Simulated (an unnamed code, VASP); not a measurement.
## One calculation of BaZrO3, two programs

Contents of POSCAR:

```
BaZrO3
1.0
    4.2272125068      0.0000000000      0.0000000000
    0.0000000000      4.2272125068      0.0000000000
    0.0000000000      0.0000000000      4.2272125068
Ba Zr O
1 1 3
Direct
    0.0000000000      0.0000000000      0.0000000000
    0.5000000000      0.5000000000      0.5000000000
    0.5000000000      0.5000000000      0.0000000000
    0.0000000000      0.5000000000      0.5000000000
    0.5000000000      0.0000000000      0.5000000000
```

INCAR.step1

```
PREC     = Accurate       # precision mode
ENCUT    = 660            # plane-wave cutoff, eV
ISMEAR   = 0              # smearing method
SIGMA    = 0.02           # smearing width, eV
LREAL    = F              # projectors in reciprocal space
LASPH    = T              # aspherical terms in the spheres
NELM     = 120            # most SCF steps
NBANDS   = 28             # bands
GGA      = PE             # functional
ALGO     = Normal         # electronic algorithm
EDIFF    = 1E-5           # SCF threshold, eV
LWAVE    = T              # write WAVECAR
LCHARG   = F              # write CHGCAR
GGA_COMPAT= F
```

The input INCAR.step2:

```
PREC     = Accurate       # precision mode
ENCUT    = 660            # plane-wave cutoff, eV
EDIFF    = 1E-6           # SCF threshold, eV
ISMEAR   = 0              # smearing method
SIGMA    = 0.02           # smearing width, eV
LREAL    = F              # projectors in reciprocal space
LASPH    = T              # aspherical terms in the spheres
NELM     = 120            # most SCF steps
ALGO     = Normal         # electronic algorithm
ISIF     = 2              # what is computed and relaxed
LWAVE    = F              # write WAVECAR
LCHARG   = F              # write CHGCAR
METAGGA  = R2SCAN         # meta-GGA
LMIXTAU  = T            
NBANDS   = 28             # bands
ISTART   = 1            
GGA_COMPAT= F
```

Contents of KPOINTS:

```
Automatic mesh
0
Gamma
  6 6 6
```

Input for the unnamed code:

```yaml
crystal:
  lattice:
    - [4.2272125068, 0.0, 0.0]
    - [0.0, 4.2272125068, 0.0]
    - [0.0, 0.0, 4.2272125068]
  atoms:
    - { symbol: Ba, position: [0.0, 0.0, 0.0] }
    - { symbol: Zr, position: [0.5, 0.5, 0.5] }
    - { symbol: O, position: [0.5, 0.5, 0.0] }
    - { symbol: O, position: [0.0, 0.5, 0.5] }
    - { symbol: O, position: [0.5, 0.0, 0.5] }
basis:
  ecutwfc: 500
kpoints:
  mp_grid: { grid: [6, 6, 6] }
  band_path:
    path:
      - [[0.0, 0.0, 0.0], [0.0, 0.5, 0.0], [0.5, 0.5, 0.0], [0.0, 0.0, 0.0], [0.5, 0.5, 0.5], [0.0, 0.5, 0.0]]
      - [[0.5, 0.5, 0.5], [0.5, 0.5, 0.0]]
    npoints: 10
hamiltonian:
  xc: r2scan
  pseudopotentials: { kind: paw, paw: { folder: soft_1 } }
scf:
  occupations: { method: gaussian, width: 0.02 }
  n_extra_bands: 8
output:
  forces: true
  stress: true
  eigenvalues: true
```

Alike in both runs: task single point; functional r2SCAN; k mesh 6 × 6 × 6; occupations gaussian, width 0.02 eV; no spin polarisation.

|  | VASP | unnamed code |
| --- | --- | --- |
| version | VASP 6.6.1 | unnamed code |
| potentials or method | VASP PAW PBE potentials, release 64 (Ba_sv, Zr_sv, O) | scalar-relativistic, plane waves, PAW |
| plane-wave cutoff (eV) | 660 | 500 |
| valence electrons in the cell | 40 | 40 |

VASP gave:

| Item | Value |
| --- | --- |
| gap on the k mesh at the Fermi level (eV) | 3.64 |
| least direct gap on the mesh (eV) | 3.91 |
| pressure (GPa) | -1.8 |

Task: Estimate the unnamed code's values.

Result: gap on the k mesh at the Fermi level (eV): 3.69; least direct gap on the mesh (eV): 3.93; pressure (GPa): -2.5.

VASP's potentials were made for PBE, not for r2SCAN.

Neither program's run includes spin-orbit coupling.

Run times:

- unnamed code: 7.5 s of wall time on 2 threads of an Intel Xeon Platinum 8259CL (Skylake/Cascade Lake), started by `dft run input.yaml --threads 2 --pin off --max-ram 5120MiB --backend cpu --events-out ev --progress --plain --runs-dir out`.

Each run was timed once on a host shared with other jobs, which can slow it. A time includes anything else that the run computed. The unnamed code was a development build. These times show the scale of the cost.
